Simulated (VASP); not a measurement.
# Ti8Si16O (a cell with a defect) in VASP: single point with PBE

Aim: the single point of Ti8Si16O (a cell with a defect) with PBE.

All numbers are computed with VASP 6.6.1; they aren't measurements. Logs are shortened: lines on timing, memory, paths and dates and some standing lists are left out, and cuts for length are marked.

### Step 1. The cell of the first run

The cell holds a defect, 25 atoms: a = 5.950 Å, b = 9.814 Å, c = 9.568 Å, α = 75.75°, β = 53.06°, γ = 51.19°.

### Step 2. Single point, PBE

File INCAR:

```
SYSTEM = Ti8Si16O
PREC = Accurate
ENCUT = 520
EDIFF = 1E-6
ISMEAR = 1
SIGMA = 0.1
LREAL = .FALSE.
LASPH = .TRUE.
NELM = 120
ALGO = Normal
ISIF = 2
LWAVE = .FALSE.
LCHARG = .FALSE.
GGA = PE
NBANDS = 101
GGA_COMPAT = .FALSE.
```

File KPOINTS:

```
Automatic mesh
0
G
  5 3 3
  0 0 0
```

File POSCAR:

```
Ti8Si16O
1.0
    0.0000000000      4.1360883400      4.2779886300
    4.8081252000      0.0000000000      8.5559772600
    4.8081252000      8.2721766700      0.0000000000
Ti Si O
8 16 1
Direct
    0.4676085390      0.2627255682      0.2521322812
    0.7192821654      0.3964578179      0.3931457889
    0.4948128490      0.2526480836      0.7475887655
    0.7426004186      0.3758086020      0.8824406633
    0.4878483695      0.7555436422      0.2533834963
    0.7522799830      0.8760834161      0.3805088623
    0.4918111282      0.7521076073      0.7515541526
    0.7412664653      0.8770825660      0.8768767527
    0.8691828458      0.0690935296      0.4196892916
    0.1554277703      0.4186428572      0.0801328403
    0.1129807525      0.1801102994      0.0140651768
    0.4772294566      0.0202932763      0.2015075204
    0.8311032221      0.0849543943      0.9161749025
    0.1367440420      0.4268421283      0.5915521099
    0.0869668852      0.2073510249      0.5465357499
    0.4089053951      0.0439047882      0.6988146402
    0.8278456296      0.5918542857      0.4256951326
    0.1800625143      0.8974885484      0.0736922769
    0.0875876550      0.6985108569      0.0440124451
    0.3843334026      0.5596990184      0.2062833234
    0.8332017934      0.5826538629      0.9196175422
    0.1632389186      0.9203320115      0.5850181403
    0.0752166731      0.7129750048      0.5494442850
    0.3975471388      0.5486885621      0.7165838147
    0.8644290954      0.2115642788      0.2484990323
```

Potentials or basis: VASP PAW PBE potentials, release 64 (Ti_sv, Si, O).

The run is started by

```bash
$ cat potpaw_PBE.64/Ti_sv/POTCAR potpaw_PBE.64/Si/POTCAR potpaw_PBE.64/O/POTCAR > POTCAR
$ mpirun -np 1 vasp_std > vasp.out
```

OUTCAR:

```text
SYSTEM = Ti8Si16O
   PREC = Accurate
   ENCUT = 520
   EDIFF = 1E-6
   ISMEAR = 1
   LREAL = .FALSE.
   LASPH = .TRUE.
   NELM = 120
   ISIF = 2
   GGA = PE

 ion  position               nearest neighbor table
   1  0.468  0.263  0.252-  25 2.06  12 2.50  15 2.55  20 2.60  11 2.66  17 2.70  10 2.72  13 2.78
                            14 2.82  18 3.00
   2  0.719  0.396  0.393-  25 1.95  17 2.51  14 2.60  10 2.61  24 2.65  23 2.66   9 2.73  15 2.80
                            20 2.93
   3  0.495  0.253  0.748-  11 2.52  24 2.56  15 2.57  16 2.60   9 2.72  21 2.75  10 2.75  22 2.77
                            14 2.77  13 2.79
   4  0.743  0.376  0.882-  13 2.53  14 2.54  21 2.55  10 2.56  11 2.64  19 2.70  20 2.72  16 2.77
                            15 2.78  24 2.80
   5  0.488  0.756  0.253-  12 2.49  19 2.55  20 2.55  23 2.56   9 2.59  18 2.77  22 2.77  21 2.78
                            10 2.79  17 2.83
   6  0.752  0.876  0.381-  17 2.50  18 2.55   9 2.55  22 2.56  12 2.62  16 2.63  20 2.63  23 2.73
                            15 2.76  19 2.84
   7  0.492  0.752  0.752-  24 2.52  16 2.55  23 2.56  19 2.58  18 2.64  17 2.68  14 2.69  22 2.74
                            13 2.76  21 2.80
   8  0.741  0.877  0.877-  21 2.55  18 2.55  13 2.56  22 2.57  11 2.58  23 2.71  24 2.73  12 2.76
                            19 2.82  16 2.85
   9  0.869  0.069  0.420-  25 1.88  16 2.54   6 2.55  22 2.59   5 2.59  12 2.63   3 2.72   2 2.73
                            18 2.95  14 3.01  23 3.10  15 3.15
  10  0.155  0.419  0.080-  19 2.48   4 2.56   2 2.61  21 2.66   1 2.72   3 2.75  11 2.76   5 2.79
                            13 2.79  17 2.91  24 3.15
  11  0.113  0.180  0.014-  25 1.76  18 2.51   3 2.52   8 2.58  16 2.58   4 2.64   1 2.66  10 2.76
                            13 2.97  12 3.07  20 3.10
  12  0.477  0.020  0.202-   5 2.49  13 2.49   1 2.50  19 2.61   6 2.62   9 2.63   8 2.76  15 2.84
                            18 2.95  11 3.07
  13  0.831  0.085  0.916-  12 2.49  16 2.53   4 2.53   8 2.56  22 2.75  18 2.75   7 2.76   1 2.78
                             3 2.79  10 2.79  11 2.97
  14  0.137  0.427  0.592-  15 2.51   4 2.54  23 2.55   2 2.60  17 2.65   7 2.69  21 2.75   3 2.77
                             1 2.82   9 3.01
  15  0.087  0.207  0.547-  14 2.51  22 2.52   1 2.55   3 2.57  16 2.59   6 2.76   4 2.78   2 2.80
                            12 2.84  24 2.85   9 3.15
  16  0.409  0.044  0.699-  13 2.53   9 2.54   7 2.55  11 2.58  15 2.59   3 2.60   6 2.63  23 2.76
                             4 2.77   8 2.85  22 3.09
  17  0.828  0.592  0.426-  20 2.48   6 2.50   2 2.51  24 2.59  14 2.65   7 2.68   1 2.70  22 2.75
                             5 2.83  10 2.91
  18  0.180  0.897  0.074-  19 2.45  11 2.51   6 2.55   8 2.55   7 2.64  21 2.67  13 2.75   5 2.77
                             9 2.95  12 2.95  20 2.97   1 3.00
  19  0.088  0.699  0.044-  18 2.45  10 2.48   5 2.55  20 2.57   7 2.58  12 2.61  24 2.70   4 2.70
                             8 2.82   6 2.84
  20  0.384  0.560  0.206-  17 2.48  21 2.52   5 2.55  19 2.57   1 2.60   6 2.63   4 2.72  23 2.85
                             2 2.93  18 2.97  11 3.10
  21  0.833  0.583  0.920-  24 2.50  20 2.52   4 2.55   8 2.55  10 2.66  18 2.67  14 2.75   3 2.75
                             5 2.78   7 2.80
  22  0.163  0.920  0.585-  15 2.52  23 2.53   6 2.56   8 2.57   9 2.59   7 2.74  13 2.75  17 2.75
                             5 2.77   3 2.77  16 3.09
  23  0.075  0.713  0.549-  22 2.53  14 2.55   7 2.56   5 2.56   2 2.66   8 2.71  24 2.72   6 2.73
                            16 2.76  20 2.85   9 3.10
  24  0.398  0.549  0.717-  21 2.50   7 2.52   3 2.56  17 2.59   2 2.65  19 2.70  23 2.72   8 2.73
                             4 2.80  15 2.85  10 3.15
  25  0.864  0.212  0.248-  11 1.76   9 1.88   2 1.95   1 2.06

  LATTYP: Found a base centered monoclinic cell.
 ALAT       =    11.9009938128
 B/A-ratio  =     0.8080207881
 C/A-ratio  =     0.5000000003
 COS(beta)  =    -0.0337196690

  Lattice vectors:

 A1 = (   4.8081252000,   4.1360883300,  -4.2779886300)
 A2 = (  -4.8081252000,   4.1360883400,  -4.2779886300)
 A3 = (   0.0000000000,   4.1360883400,   4.2779886300)

Analysis of symmetry for initial positions (statically):
=====================================================================
 Subroutine PRICEL returns:
 Original cell was already a primitive cell.

 Routine SETGRP: Setting up the symmetry group for a
 base centered monoclinic supercell.

 Subroutine GETGRP returns: Found  1 space group operations
 (whereof  1 operations were pure point group operations)
 out of a pool of  4 trial point group operations.

[... 123 lines left out ...]
|        whereas your k-lattice is triclinic.                                 |
|                                                                             |
|     Results are often still useful ...                                      |
|                                                                             |
 -----------------------------------------------------------------------------

 WARNING: IBZKPT: internal override: KBLOWUP is changed to .FALSE.
      ... skipping the blow-up phase ...

 Subroutine IBZKPT returns following result:
 ===========================================

 Found     23 irreducible k-points:

 Following reciprocal coordinates:
            Coordinates               Weight
  0.000000  0.000000  0.000000      1.000000
  0.200000 -0.000000 -0.000000      2.000000
  0.400000  0.000000 -0.000000      2.000000
 -0.000000  0.333333  0.000000      2.000000
  0.200000  0.333333 -0.000000      2.000000
  0.400000  0.333333 -0.000000      2.000000
[... 15 lines left out ...]
 -0.400000 -0.333333  0.333333      2.000000
 -0.200000 -0.333333  0.333333      2.000000
   k-points           NKPTS =     23   k-points in BZ     NKDIM =     23   number of bands    NBANDS=    101
   number of dos      NEDOS =    301   number of ions     NIONS =     25
   total plane-waves  NPLWV = 276480
   dimension x,y,z NGX =    48 NGY =   80 NGZ =   72
   dimension x,y,z NGXF=    96 NGYF=  160 NGZF=  144
   ions per type =               8  16   1
   NGX,Y,Z   is equivalent  to a cutoff of  13.41, 13.55, 12.51 a.u.
   NGXF,Y,Z  is equivalent  to a cutoff of  26.82, 27.10, 25.02 a.u.
 SYSTEM =  Ti8Si16O
   PREC   = accura    normal or accurate (medium, high low for compatibility)
   ISTART =      0    job   : 0-new  1-cont  2-samecut
   ICHARG =      2    charge: 1-file 2-atom 10-const
   ISPIN  =      1    spin polarized calculation?
   LNONCOLLINEAR =      F non collinear calculations
   LSORBIT =      F    spin-orbit coupling
   LASPH  =      T    aspherical Exc in radial PAW
   ENCUT  =  520.0 eV  38.22 Ry    6.18 a.u.  11.06 18.25 17.79*2*pi/ulx,y,z
   NELM   =    120;   NELMIN=  2; NELMDL= -5     # of ELM steps
   EDIFF  = 0.1E-05   stopping-criterion for ELM
   LREAL  =      F    real-space projection
   EDIFFG = 0.1E-04   stopping-criterion for IOM
   NSW    =      0    number of steps for IOM
   IBRION =     -1    ionic relax: 0-MD 1-quasi-New 2-CG
   NFREE  =      0    steps in history (QN), initial steepest desc. (CG)
   ISIF   =      2    stress and relaxation
   ISYM   =      2    0-nonsym 1-usesym 2-fastsym
   POTIM  = 0.5000    time-step for ionic-motion
   TEBEG  =    0.0;   TEEND  =   0.0 temperature during run
   PSTRESS=    0.0 pullay stress
   NELECT =     166.0000    total number of electrons
   NUPDOWN=      -1.0000    fix difference up-down
   EMIN   =  10.00;   EMAX   =-10.00  energy-range for DOS
   EFERMI =   0.00;   METHOD = LEGACY
   ISMEAR =     1;   SIGMA  =   0.10  broadening in eV -4-tet -1-fermi 0-gaus
   EFERMI_NEDOS =   21; number of points for ismear=-14 and -15
   IALGO  =     38    algorithm
   IMIX   =      4    mixing-type and parameters
     AMIX     =   0.40;   BMIX     =  1.00
     AMIX_MAG =   1.60;   BMIX_MAG =  1.00
  volume/ion in A,a.u.               =      13.61        91.86
  Fermi-wavevector in a.u.,A,eV,Ry     =   1.288712  2.435312 22.596257  1.660778
  Thomas-Fermi vector in A             =   2.420649
   LORBIT       =      0    0 simple, 1 ext, 2 COOP (PROOUT), +10 PAW based schemes
   GGA     = PE    functional components
   LHFCALC =     F    Hartree Fock is set to
   AEXX    =    0.0000 exact exchange contribution
   IVDW    =     0    specifies the selected vdW correction
   LEPSILON=     F    determine dielectric tensor
   LRPA    =     F    only Hartree local field effects (RPA)
 non-spin polarized calculation
 Methfessel and Paxton  Order N= 1 SIGMA  =   0.10
  energy-cutoff  :      520.00
  volume of cell :      340.30
 maximum number of plane-waves:      9179
 NGX is ok and might be reduce to    48

 number of electron     166.0000002 magnetization

 Free energy of the ion-electron system (eV)
  ---------------------------------------------------
  ext. energy  EPLUGINS =         0.00000000
  ---------------------------------------------------
  free energy    TOTEN  =      -168.38772611 eV

  energy without entropy =     -168.38997807  energy(sigma->0) =     -168.38847676

 E-fermi :  10.3627     XC(G=0): -11.7637

 val. band max:       10.3624500272   @ k =  -0.2000   0.3333   0.3333
 cond. band min:      10.3690951305   @ k =  -0.4000   0.3333   0.3333
 fundamental gap:      0.0066451033
 Fermi energy:        10.3626516252

 k-point     1 :       0.0000    0.0000    0.0000
  band No.  band energies     occupation
      1     -46.3790      2.00000
      2     -46.2791      2.00000
      3     -46.0993      2.00000
      4     -46.0658      2.00000
      5     -45.9983      2.00000
      6     -45.9419      2.00000
[... 2243 lines left out ...]
     94      12.2829     -0.00000
     95      12.4739      0.00000
 [bands above 95 left out]

------------------------ aborting loop because EDIFF is reached ----------------------------------------

  FORCE on cell =-STRESS in cart. coord.  units (eV):
  Direction    XX          YY          ZZ          XY          YZ          ZX
  --------------------------------------------------------------------------------------
  -------------------------------------------------------------------------------------
  Total       12.4580487      9.0928653      8.8892479     -0.4596139      1.2395476      2.4310728
  in kB       58.6537001     42.8100908     41.8514402     -2.1639068      5.8359104     11.4457261
  external PRESSURE =      47.7717437 kB  Pullay stress =       0.0000000 kB

 VOLUME and BASIS-vectors are now :
 -----------------------------------------------------------------------------
  energy-cutoff  :      520.00
  volume of cell :      340.30
      direct lattice vectors                 reciprocal lattice vectors
     0.000000000  4.136088340  4.277988630    -0.207981273  0.120887167  0.116877356
     4.808125200  0.000000000  8.555977260     0.103990636 -0.060443583  0.058438678
     4.808125200  8.272176670  0.000000000     0.103990637  0.060443583 -0.058438678

 POSITION                                       TOTAL-FORCE (eV/Angst)
 -----------------------------------------------------------------------------------
      2.47550      4.01975      4.24830         0.004272     -0.023206     -0.014516
      3.79651      6.22719      6.46916         0.041326      0.012758      0.014875
      4.80926      8.23078      4.27846        -0.001846     -0.000134     -0.002168
      6.04982     10.37117      6.39225         0.001979      0.000114     -0.008963
      4.85105      4.11382      8.55142        -0.002768      0.004402     -0.006951
      6.04185      6.25913     10.71399         0.001110      0.003265     -0.000500
[... 17 lines left out ...]
      6.08359      7.57200      6.39527         0.000489     -0.001274      0.001114
      2.21204      5.63098      5.50816        -0.032028      0.007864     -0.004248
 -----------------------------------------------------------------------------------
    total drift:                               -0.000763      0.000240      0.000426

  FREE ENERGIE OF THE ION-ELECTRON SYSTEM (eV)
  ---------------------------------------------------
  free  energy   TOTEN  =      -168.3877261102 eV

  energy  without entropy=     -168.3899780650  energy(sigma->0) =     -168.38847676
```

Wall time 45 min (1 thread of Intel Xeon 8259CL, shared host); peak memory 0.97 GiB.

What came out:

* Free energy: -168.3877 eV
* Pressure: 4.8 GPa
* Largest force: 0.046 eV/Å
* Band gap on the k mesh: zero (bands 83 and 84 overlap by 0.40 eV)

Forces on the atoms (eV/Å):
```
Ti   0.004 -0.023 -0.015
Ti   0.041  0.013  0.015
Ti  -0.002  0.000 -0.002
Ti   0.002  0.000 -0.009
Ti  -0.003  0.004 -0.007
Ti   0.001  0.003 -0.001
Ti  -0.002  0.002  0.001
Ti   0.001 -0.001  0.002
Si   0.007  0.001 -0.004
Si   0.001  0.004  0.004
Si  -0.016 -0.008  0.003
Si  -0.004  0.002  0.006
Si   0.003  0.000  0.000
Si  -0.006  0.000  0.002
Si   0.001  0.003  0.000
Si  -0.003 -0.004 -0.002
Si   0.004  0.001  0.007
Si  -0.001 -0.002  0.001
Si  -0.001  0.003  0.000
Si   0.000 -0.001 -0.003
Si   0.004 -0.005  0.004
Si  -0.002  0.002  0.004
Si   0.002  0.000 -0.004
Si   0.000 -0.001  0.001
O   -0.032  0.008 -0.004
```

Stress tensor (GPa, compression positive):
```
 5.87 -0.22  1.14
-0.22  4.28  0.58
 1.14  0.58  4.19
```

Levels at points of the mesh, in eV from the Fermi level:
```
           k point  band 79  band 80  band 81  band 82  band 83  band 84  band 85  band 86  band 87  band 88
(0.00, 0.00, 0.00)    -0.75    -0.37    -0.20    -0.08     0.09     0.19     0.63     0.68     0.83     0.93
```
